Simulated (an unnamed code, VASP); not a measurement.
One calculation of Cr, two programs

```
Cr
1.0
    -1.41496    1.41496    1.41496
     1.41496   -1.41496    1.41496
     1.41496    1.41496   -1.41496
Cr
1
Cartesian
  0.0000 0.0000 0.0000
```

Alike in both runs: task single point; functional r2SCAN; k mesh 15 × 15 × 15; occupations fermi-dirac, width 0.2 eV; no spin polarisation.

```csv
,VASP,unnamed code
version,VASP 6.6.1,unnamed code
potentials or method,"VASP PAW PBE potentials, release 64 (Cr_pv)","plane waves (500 eV) with PAW, scalar-relativistic"
plane-wave cutoff (eV),550,500
valence electrons in the cell,12,14
```

|  | VASP | unnamed code | unnamed code less VASP |
| --- | --- | --- | --- |
| pressure (GPa) | 1.1 | 0.4 | -0.66 |

VASP's potentials were made for PBE, not for r2SCAN. VASP's potentials hold 12 valence electrons a cell and the unnamed code's 14, so a difference there can come from the potentials and not from the codes.

Time and hardware:

- unnamed code: 1.4 s of wall time on 2 threads of an Arm Neoverse V1, started by `dft run input.yaml --threads 2 --pin off --max-ram 5120MiB --backend cpu --events-out ev --progress --plain --runs-dir out`.

Each run was timed once on a shared host, so it is rough. A time includes anything else that the run computed. The unnamed code was a development build. These times show the scale of the cost.
